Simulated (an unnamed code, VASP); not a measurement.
## Hf5TiN6 in VASP and in the unnamed code

```
Hf Ti N
1.0
     3.12860    0.00000    0.00000
    -1.56430    2.70945    0.00000
     0.00000    0.00000   16.20560
Hf Ti N
5 1 6
Direct
  0.33333 0.66667 0.16144
  0.33333 0.66667 0.50000
  0.33333 0.66667 0.83856
  0.00000 0.00000 0.33077
  0.00000 0.00000 0.66923
  0.00000 0.00000 0.00000
  0.66667 0.33333 0.92143
  0.66667 0.33333 0.24682
  0.66667 0.33333 0.58438
  0.66667 0.33333 0.07857
  0.66667 0.33333 0.41562
  0.66667 0.33333 0.75318
```

Alike in both runs: task single point; functional PBE; k mesh 12 × 12 × 2; occupations gaussian, width 0.2 eV; no spin polarisation.

|  | VASP | unnamed code |
| --- | --- | --- |
| version | VASP 6.6.1 | unnamed code |
| potentials or method | VASP PAW PBE potentials, release 64 (Hf_pv, Ti_sv, N) | scalar-relativistic, plane waves, PAW |
| plane-wave cutoff (eV) | 520 | 420 |
| valence electrons in the cell | 92 | 172 |

|  | VASP | unnamed code | unnamed code less VASP |
| --- | --- | --- | --- |
| gap on the k mesh at the Fermi level (eV) | none | none | - |
| pressure (GPa) | -1.8 | 0.0 | +1.88 |
| rms of the force components (eV/Å) | 0.025 | 0.006 | -0.0184 |

Atom by atom the forces differ by 0.027 eV/Å (rms over components). A gap of «none» marks a metal or a gap that the smearing closes. VASP's potentials hold 92 valence electrons a cell and the unnamed code's 172, so a difference there can come from the potentials and not from the codes.

Spin-orbit coupling is off throughout.

How long it took:

|  | VASP | unnamed code |
| --- | --- | --- |
| wall time | not given | 12 s |
| run on | 1 core | 4 threads |
| processor | AMD EPYC 7R43 (Zen 3) | Intel Xeon Platinum 8259CL (Skylake/Cascade Lake) |
| launch command | `mpirun -np 1 vasp_std > vasp.out` | `dft run input.yaml --threads 4 --pin off --max-ram 8192MiB --backend cpu --events-out ev --progress --plain --runs-dir out` |

Each time is that of a single run on a shared host, so it is rough. A time includes anything else that the run computed. The unnamed code was a development build.
